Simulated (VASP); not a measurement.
## Se: single point with PBEsol

Crystal: Se.

```xyz
1
Lattice="-1.6892 1.6892 1.6892 1.6892 -1.6892 1.6892 1.6892 1.6892 -1.6892" Properties=species:S:1:pos:R:3 pbc="T T T"
Se    0.0000    0.0000    0.0000
```

This isn't the form of Se at room conditions, which is trigonal, of chains.

| Property | Result |
| --- | --- |
| Program | VASP 6.6.1 |
| Task | single point |
| Functional | PBEsol |
| Potentials or basis | VASP PAW PBE potentials, release 64 (Se) |
| Cutoff | 500 eV |
| k mesh | 20 × 20 × 20 |
| Occupations | gaussian, width 0.1 eV |
| Spin | no spin polarisation |
| Dipole correction | no |
| Further INCAR settings | ALGO = Normal; EDIFF = 1e-06; NBANDS = 9 |

```
Pressure               : 0.1 GPa
Band gap on the k mesh : zero (bands 3 and 4 overlap by 7.31 eV)
```

Levels at points of the mesh, in eV from the Fermi level:
| k point | band 1 | band 2 | band 3 | band 4 | band 5 | band 6 |
| --- | --- | --- | --- | --- | --- | --- |
| (0.00, 0.00, 0.00) | -16.60 | 3.28 | 3.28 | 3.28 | 11.76 | 12.54 |
| (0.50, 0.00, 0.00) | -12.83 | -7.09 | 0.09 | 2.31 | 6.90 | 8.26 |
| (0.50, 0.50, 0.50) | -10.19 | -3.41 | -3.41 | -3.41 | 3.77 | 3.77 |

Wall time 15 s on 1 thread of Intel Xeon 8259CL (shared host), peak memory 0.17 GiB.

Caveat: the PAW data sets were made with another functional, which shifts forces and pressure a little.
